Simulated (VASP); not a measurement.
# HfS2 (P-3m1) in VASP: notebook

Runs on HfS2. Level: PBE. Tasks: single point.

All numbers are computed with VASP 6.6.1; they aren't measurements. Logs are shortened: lines on timing, memory, paths and dates and some standing lists are left out, and cuts for length are marked.

**1. The cell of the first run**

Symmetry: P-3m1, No. 164, trigonal system. Conventional cell: a = 3.506 Å, b = 3.506 Å, c = 6.842 Å, α = 90.00°, β = 90.00°, γ = 120.00°. Hf (site symmetry -3m) has 6 S at 2.49 Å within 3.3 Å. Within 3.3 Å of S (site symmetry 3m) lie 3 Hf at 2.49 Å.

**2. Single point, PBE (atoms displaced along a vibrational mode, the cell strained)**

INCAR

```
SYSTEM = HfS2
ALGO = Normal
EDIFF = 1E-6
ENCUT = 500
GGA = PE
GGA_COMPAT = .FALSE.
ISIF = 2
ISMEAR = 0
LASPH = .TRUE.
LCHARG = .FALSE.
LREAL = .FALSE.
LWAVE = .FALSE.
NBANDS = 18
NELM = 120
PREC = Accurate
SIGMA = 0.05
```

KPOINTS

```
k-points
0
G
  9 9 4
  0 0 0
```

POSCAR

```
HfS2
1.0
    3.5060837335      0.0000000000      0.0000000000
   -1.7530418668      3.0363575810      0.0000000000
    0.0000000000      0.0000000000      6.8420286659
Hf S
1 2
Direct
    0.0000000000      0.0000000000      0.0000000000
    0.6666666667      0.3333333333      0.7886160202
    0.3333333333      0.6666666667      0.2113839798
```

Potentials or basis: VASP PAW PBE potentials, release 64 (Hf_pv, S).

On the command line:

```console
> cat potpaw_PBE.64/Hf_pv/POTCAR potpaw_PBE.64/S/POTCAR > POTCAR
> mpirun -np 1 vasp_std > vasp.out
```

OUTCAR:

```text
SYSTEM = HfS2
   EDIFF = 1E-6
   ENCUT = 500
   GGA = PE
   ISIF = 2
   ISMEAR = 0
   LASPH = .TRUE.
   LREAL = .FALSE.
   NELM = 120
   PREC = Accurate

 ion  position               nearest neighbor table
   1  0.000  0.000  0.000-   2 2.49   3 2.49   2 2.49   3 2.49   2 2.49   3 2.49
   2  0.667  0.333  0.789-   1 2.49   1 2.49   1 2.49
   3  0.333  0.667  0.211-   1 2.49   1 2.49   1 2.49

  LATTYP: Found a hexagonal cell.
 ALAT       =     3.5060837335
 C/A-ratio  =     1.9514732636

  Lattice vectors:

 A1 = (   3.5060837335,   0.0000000000,   0.0000000000)
 A2 = (  -1.7530418668,   3.0363575810,   0.0000000000)
 A3 = (   0.0000000000,   0.0000000000,   6.8420286659)

Analysis of symmetry for initial positions (statically):
=====================================================================
 Subroutine PRICEL returns:
 Original cell was already a primitive cell.

 Routine SETGRP: Setting up the symmetry group for a
 hexagonal supercell.

 Subroutine GETGRP returns: Found 12 space group operations
 (whereof 12 operations were pure point group operations)
 out of a pool of 24 trial point group operations.

The static configuration has the point symmetry D_3d.

Analysis of symmetry for dynamics (positions and initial velocities):
=====================================================================
 Subroutine PRICEL returns:
 Original cell was already a primitive cell.

 Routine SETGRP: Setting up the symmetry group for a
 hexagonal supercell.

 Subroutine GETGRP returns: Found 12 space group operations
 (whereof 12 operations were pure point group operations)
 out of a pool of 24 trial point group operations.

The dynamic configuration has the point symmetry D_3d.

 Subroutine INISYM returns: Found 12 space group operations
 (whereof 12 operations are pure point group operations),
 and found     1 'primitive' translations

----------------------------------------------------------------------------------------

                                     Primitive cell

  volume of cell :      72.8383

  direct lattice vectors                    reciprocal lattice vectors
     3.506083734  0.000000000  0.000000000     0.285218516  0.164670987  0.000000000
    -1.753041867  3.036357581  0.000000000     0.000000000  0.329341974  0.000000000
     0.000000000  0.000000000  6.842028666     0.000000000  0.000000000  0.146155482

  length of vectors
     3.506083734  3.506083734  6.842028666     0.329341974  0.329341974  0.146155482

  position of ions in fractional coordinates (direct lattice)
     0.000000000  0.000000000  0.000000000
     0.666666667  0.333333333  0.788616020
     0.333333333  0.666666667  0.211383980

  ion indices of the primitive-cell ions
   primitive index   ion index
                 1           1
                 2           2
                 3           3

----------------------------------------------------------------------------------------

 KPOINTS: k-points

Automatic generation of k-mesh.
 Grid dimensions read from file:
 generate k-points for:    9    9    4

 Generating k-lattice:

  Cartesian coordinates                     Fractional coordinates (reciprocal lattice)
     0.031690946  0.018296776  0.000000000     0.111111111 -0.000000000  0.000000000
     0.000000000  0.036593553  0.000000000     0.000000000  0.111111111  0.000000000
     0.000000000  0.000000000  0.036538871     0.000000000  0.000000000  0.250000000

  Length of vectors
     0.036593553  0.036593553  0.036538871

  Shift w.r.t. Gamma in fractional coordinates (k-lattice)
     0.000000000  0.000000000  0.000000000

 Subroutine IBZKPT returns following result:
 ===========================================

 Found     43 irreducible k-points:

 Following reciprocal coordinates:
            Coordinates               Weight
  0.000000  0.000000  0.000000      1.000000
  0.111111  0.000000  0.000000      6.000000
  0.222222  0.000000  0.000000      6.000000
  0.333333  0.000000  0.000000      6.000000
  0.444444  0.000000  0.000000      6.000000
  0.111111  0.111111  0.000000      6.000000
[... 16 lines left out ...]
  0.222222  0.111111  0.250000     12.000000
 -0.111111  0.333333  0.250000     12.000000
 [... further k-points ...]
   k-points           NKPTS =     43   k-points in BZ     NKDIM =     43   number of bands    NBANDS=     18
   number of dos      NEDOS =    301   number of ions     NIONS =      3
   total plane-waves  NPLWV =  39200
   dimension x,y,z NGX =    28 NGY =   28 NGZ =   50
   dimension x,y,z NGXF=    56 NGYF=   56 NGZF=  100
   ions per type =               1   2
   NGX,Y,Z   is equivalent  to a cutoff of  13.28, 13.28, 12.15 a.u.
   NGXF,Y,Z  is equivalent  to a cutoff of  26.55, 26.55, 24.30 a.u.
 SYSTEM =  HfS2
   PREC   = accura    normal or accurate (medium, high low for compatibility)
   ISTART =      0    job   : 0-new  1-cont  2-samecut
   ICHARG =      2    charge: 1-file 2-atom 10-const
   ISPIN  =      1    spin polarized calculation?
   LNONCOLLINEAR =      F non collinear calculations
   LSORBIT =      F    spin-orbit coupling
   LASPH  =      T    aspherical Exc in radial PAW
   ENCUT  =  500.0 eV  36.75 Ry    6.06 a.u.   6.39  6.39 12.47*2*pi/ulx,y,z
   NELM   =    120;   NELMIN=  2; NELMDL= -5     # of ELM steps
   EDIFF  = 0.1E-05   stopping-criterion for ELM
   LREAL  =      F    real-space projection
   EDIFFG = 0.1E-04   stopping-criterion for IOM
   NSW    =      0    number of steps for IOM
   IBRION =     -1    ionic relax: 0-MD 1-quasi-New 2-CG
   NFREE  =      0    steps in history (QN), initial steepest desc. (CG)
   ISIF   =      2    stress and relaxation
   ISYM   =      2    0-nonsym 1-usesym 2-fastsym
   POTIM  = 0.5000    time-step for ionic-motion
   TEBEG  =    0.0;   TEEND  =   0.0 temperature during run
   PSTRESS=    0.0 pullay stress
   NELECT =      22.0000    total number of electrons
   NUPDOWN=      -1.0000    fix difference up-down
   EMIN   =  10.00;   EMAX   =-10.00  energy-range for DOS
   EFERMI =   0.00;   METHOD = LEGACY
   ISMEAR =     0;   SIGMA  =   0.05  broadening in eV -4-tet -1-fermi 0-gaus
   EFERMI_NEDOS =   21; number of points for ismear=-14 and -15
   IALGO  =     38    algorithm
   IMIX   =      4    mixing-type and parameters
     AMIX     =   0.40;   BMIX     =  1.00
     AMIX_MAG =   1.60;   BMIX_MAG =  1.00
  volume/ion in A,a.u.               =      24.28       163.85
  Fermi-wavevector in a.u.,A,eV,Ry     =   1.098405  2.075684 16.415331  1.206493
  Thomas-Fermi vector in A             =   2.234782
   LORBIT       =      0    0 simple, 1 ext, 2 COOP (PROOUT), +10 PAW based schemes
   GGA     = PE    functional components
   LHFCALC =     F    Hartree Fock is set to
   AEXX    =    0.0000 exact exchange contribution
   IVDW    =     0    specifies the selected vdW correction
   LEPSILON=     F    determine dielectric tensor
   LRPA    =     F    only Hartree local field effects (RPA)
 non-spin polarized calculation
 Gauss-broadening in eV      SIGMA  =   0.05
  energy-cutoff  :      500.00
  volume of cell :       72.84
 maximum number of plane-waves:      1866
 NGX is ok and might be reduce to    28
   NGX = 13   NGY = 13   NGZ = 25

 number of electron      21.9999998 magnetization

 Free energy of the ion-electron system (eV)
  ---------------------------------------------------
  ext. energy  EPLUGINS =         0.00000000
  ---------------------------------------------------
  free energy    TOTEN  =       -22.77582926 eV

  energy without entropy =      -22.77582926  energy(sigma->0) =      -22.77582926

 E-fermi :   2.8179     XC(G=0):  -8.9507

 val. band max:        2.4772415232   @ k =   0.0000   0.0000   0.0000
 cond. band min:       3.4131182407   @ k =   0.4444   0.0000   0.5000
 fundamental gap:      0.9358767175
 Fermi energy:         2.8179322756

 k-point     1 :       0.0000    0.0000    0.0000
  band No.  band energies     occupation
      1     -28.0423      2.00000
      2     -27.8929      2.00000
      3     -27.8929      2.00000
      4     -10.8743      2.00000
      5      -9.2617      2.00000
      6      -2.2784      2.00000
[... 10 lines left out ...]
     17       8.3186      0.00000
     18       8.6768      0.00000

 k-point     2 :       0.1111    0.0000    0.0000
  band No.  band energies     occupation
      1     -28.0354      2.00000
      2     -27.9275      2.00000
      3     -27.9005      2.00000
      4     -10.7078      2.00000
      5      -9.2731      2.00000
      6      -2.0907      2.00000
[... 10 lines left out ...]
     17       8.6676      0.00000
     18       9.6840      0.00000

 k-point     3 :       0.2222    0.0000    0.0000
  band No.  band energies     occupation
      1     -28.0203      2.00000
      2     -28.0113      2.00000
      3     -27.9198      2.00000
      4     -10.2659      2.00000
      5      -9.2956      2.00000
      6      -1.6390      2.00000
[... 10 lines left out ...]
     17       9.8742      0.00000
     18      10.4892      0.00000

 k-point     4 :       0.3333    0.0000    0.0000
  band No.  band energies     occupation
      1     -28.1104      2.00000
      2     -27.9971      2.00000
      3     -27.9416      2.00000
      4      -9.7691      2.00000
      5      -9.2467      2.00000
      6      -1.9072      2.00000
[... 375 lines left out ...]
      4     -10.3840      2.00000
      5      -9.3187      2.00000
      6      -1.6242      2.00000
[... 10 lines left out ...]
     17       9.9807      0.00000
     18      10.8233      0.00000

 k-point    23 :       0.2222    0.1111    0.2500
  band No.  band energies     occupation
      1     -28.0689      2.00000
      2     -28.0043      2.00000
      3     -27.9446      2.00000
      4      -9.8838      2.00000
      5      -9.3278      2.00000
      6      -1.4162      2.00000
[... 10 lines left out ...]
     17      10.5554      0.00000
     18      11.0678      0.00000

 k-point    24 :      -0.1111    0.3333    0.2500
  band No.  band energies     occupation
      1     -28.0689      2.00000
      2     -28.0043      2.00000
      3     -27.9446      2.00000
      4      -9.8931      2.00000
      5      -9.3153      2.00000
      6      -1.5400      2.00000
[... 10 lines left out ...]
     17      10.5911      0.00000
     18      10.9707      0.00000

 [... further k-points ...]

------------------------ aborting loop because EDIFF is reached ----------------------------------------

  FORCE on cell =-STRESS in cart. coord.  units (eV):
  Direction    XX          YY          ZZ          XY          YZ          ZX
  --------------------------------------------------------------------------------------
  -------------------------------------------------------------------------------------
  Total        4.1426365      4.1426365      2.3481170     -0.0000000      0.0000000      0.0000000
  in kB       91.1228558     91.1228558     51.6499889     -0.0000000      0.0000000      0.0000000
  external PRESSURE =      77.9652335 kB  Pullay stress =       0.0000000 kB

 VOLUME and BASIS-vectors are now :
 -----------------------------------------------------------------------------
  energy-cutoff  :      500.00
  volume of cell :       72.84
      direct lattice vectors                 reciprocal lattice vectors
     3.506083734  0.000000000  0.000000000     0.285218516  0.164670987  0.000000000
    -1.753041867  3.036357581  0.000000000     0.000000000  0.329341974  0.000000000
     0.000000000  0.000000000  6.842028666     0.000000000  0.000000000  0.146155482

 POSITION                                       TOTAL-FORCE (eV/Angst)
 -----------------------------------------------------------------------------------
      0.00000      0.00000      0.00000         0.000000      0.000000      0.000000
      1.75304      1.01212      5.39573         0.000000      0.000000     -0.818349
     -0.00000      2.02424      1.44630        -0.000000      0.000000      0.818349
 -----------------------------------------------------------------------------------
    total drift:                               -0.000000      0.000000      0.000000

  FREE ENERGIE OF THE ION-ELECTRON SYSTEM (eV)
  ---------------------------------------------------
  free  energy   TOTEN  =       -22.7758292619 eV

  energy  without entropy=      -22.7758292619  energy(sigma->0) =      -22.77582926
```

Wall time 22 s (1 thread of Intel Xeon 6975P-C (Granite Rapids), shared host); peak memory 0.21 GiB.

What came out:

```
Free energy            : -22.7758 eV
Pressure               : 7.8 GPa
Largest force          : 0.818 eV/Å
Band gap on the k mesh : 0.94 eV (least direct gap 2.02 eV)
```

Forces on the atoms (eV/Å):
```
Hf   0.000  0.000  0.000
S    0.000  0.000 -0.818
S    0.000  0.000  0.818
```

Stress tensor (GPa, compression positive):
```
9.11 0.00 0.00
0.00 9.11 0.00
0.00 0.00 5.16
```

Caveat: the cell differs from its parent crystal (atoms displaced along a vibrational mode, the cell strained); the cell stands under pressure; spin-orbit coupling is left out, which moves the levels of the heavy elements; an odd mesh through Γ misses points on the zone boundary, where band edges can lie; this functional lacks dispersion, which binds the layers, so the pressure and a relaxed spacing across them are unreliable.

**3. Single point, PBE (atoms displaced along a vibrational mode, the cell strained)**

INCAR

```
SYSTEM = HfS2
  PREC = Accurate
  ENCUT = 500
  EDIFF = 1E-6
  ISMEAR = 0
  SIGMA = 0.05
  LREAL = .False.
  LASPH = .True.
  NELM = 120
  ALGO = Normal
  ISIF = 2
  LWAVE = .False.
  LCHARG = .False.
  GGA = PE
  NBANDS = 18
  GGA_COMPAT = .False.
```

KPOINTS

```
Automatic mesh
0
Gamma
  9 9 4
  0 0 0
```

POSCAR

```
HfS2
1.0
    3.5546576019      0.0000000000      0.0000000000
   -1.7773288010      3.0784237850      0.0000000000
    0.0000000000      0.0000000000      6.8420286659
Hf S
1 2
Direct
    0.0000000000      0.0000000000      0.0000000000
    0.6666666667      0.3333333333      0.7886160202
    0.3333333333      0.6666666667      0.2113839798
```

Potentials or basis: VASP PAW PBE potentials, release 64 (Hf_pv, S).

On the command line:

```console
> cat potpaw_PBE.64/Hf_pv/POTCAR potpaw_PBE.64/S/POTCAR > POTCAR
> mpirun -np 1 vasp_std > vasp.out
```

Run time: 26 s. Hardware: 1 thread of Intel Xeon 6975P-C (Granite Rapids), shared host; peak memory 0.21 GiB.

It converged, with:

| Item | Value |
| --- | --- |
| Free energy | -22.8687 eV |
| Pressure | 4.7 GPa |
| Largest force | 0.497 eV/Å |
| Band gap on the k mesh | 1.07 eV (least direct gap 2.05 eV) |

Forces in eV/Å, atoms in the order of the input:
```
Hf   0.000  0.000  0.000
S    0.000  0.000 -0.497
S    0.000  0.000  0.497
```

Stress tensor (GPa, compression positive):
```
5.53 0.00 0.00
0.00 5.53 0.00
0.00 0.00 3.04
```

Levels at points of the mesh, in eV from the valence-band top:
```
           k point  band 9  band 10  band 11  band 12  band 13  band 14
(0.00, 0.00, 0.00)   -0.71     0.00     0.00     2.05     2.05     2.59
(0.00, 0.00, 0.50)   -1.44    -0.02    -0.02     2.04     2.04     2.92
```

Caveat: the cell differs from its parent crystal (atoms displaced along a vibrational mode, the cell strained); the cell stands under pressure; spin-orbit coupling is left out, which moves the levels of the heavy elements; an odd mesh through Γ misses points on the zone boundary, where band edges can lie; this functional lacks dispersion, which binds the layers, so the pressure and a relaxed spacing across them are unreliable.

**4. Single point, PBE (atoms displaced along a vibrational mode, the cell strained)**

INCAR

```
SYSTEM = HfS2
PREC     = Accurate       ! precision mode
ENCUT    = 500            ! plane-wave cutoff, eV
EDIFF    = 1E-6           ! SCF threshold, eV
ISMEAR   = 0              ! smearing method
SIGMA    = 0.05           ! smearing width, eV
LREAL    = .False.        ! projectors in reciprocal space
LASPH    = .True.         ! aspherical terms in the spheres
NELM     = 120            ! most SCF steps
ALGO     = Normal         ! electronic algorithm
ISIF     = 2              ! what is computed and relaxed
LWAVE    = .False.        ! write WAVECAR
LCHARG   = .False.        ! write CHGCAR
GGA      = PE             ! functional
NBANDS   = 18             ! bands
GGA_COMPAT= .False.
```

KPOINTS is that of step 3.

POSCAR

```
HfS2
1.0
    3.6035966873      0.0000000000      0.0000000000
   -1.8017983437      3.1208062762      0.0000000000
    0.0000000000      0.0000000000      6.8420286659
Hf S
1 2
Direct
    0.0000000000      0.0000000000      0.0000000000
    0.6666666667      0.3333333333      0.7886160202
    0.3333333333      0.6666666667      0.2113839798
```

On the command line:

```console
> cat potpaw_PBE.64/Hf_pv/POTCAR potpaw_PBE.64/S/POTCAR > POTCAR
> mpirun -np 1 vasp_std > vasp.out
```

It took 22 s on 1 thread of Intel Xeon 6975P-C (Granite Rapids), shared host; peak memory 0.21 GiB.

The run converged. Its results:

- Free energy: -22.9195 eV
- Pressure: 1.9 GPa
- Largest force: 0.202 eV/Å
- Band gap on the k mesh: 1.18 eV (least direct gap 2.07 eV)

Forces in eV/Å, atoms in the order of the input:
```
Hf   0.000  0.000  0.000
S    0.000  0.000 -0.202
S    0.000  0.000  0.202
```

Stress tensor (GPa, compression positive):
```
2.30 0.00 0.00
0.00 2.30 0.00
0.00 0.00 1.18
```

Levels at points of the mesh, in eV from the valence-band top:
| k point | band 7 | band 8 | band 9 | band 10 | band 11 | band 12 | band 13 | band 14 | band 15 | band 16 |
| --- | --- | --- | --- | --- | --- | --- | --- | --- | --- | --- |
| (0.00, 0.00, 0.00) | -2.65 | -2.65 | -0.58 | 0.00 | 0.00 | 2.07 | 2.07 | 2.66 | 5.35 | 5.74 |
| (0.00, 0.00, 0.50) | -2.65 | -2.65 | -1.30 | -0.02 | -0.02 | 2.06 | 2.06 | 2.93 | 5.81 | 5.81 |

Caveat: the cell differs from its parent crystal (atoms displaced along a vibrational mode, the cell strained); spin-orbit coupling is left out, which moves the levels of the heavy elements; an odd mesh through Γ misses points on the zone boundary, where band edges can lie; this functional lacks dispersion, which binds the layers, so the pressure and a relaxed spacing across them are unreliable.

(Continued in part 2 of 2.)
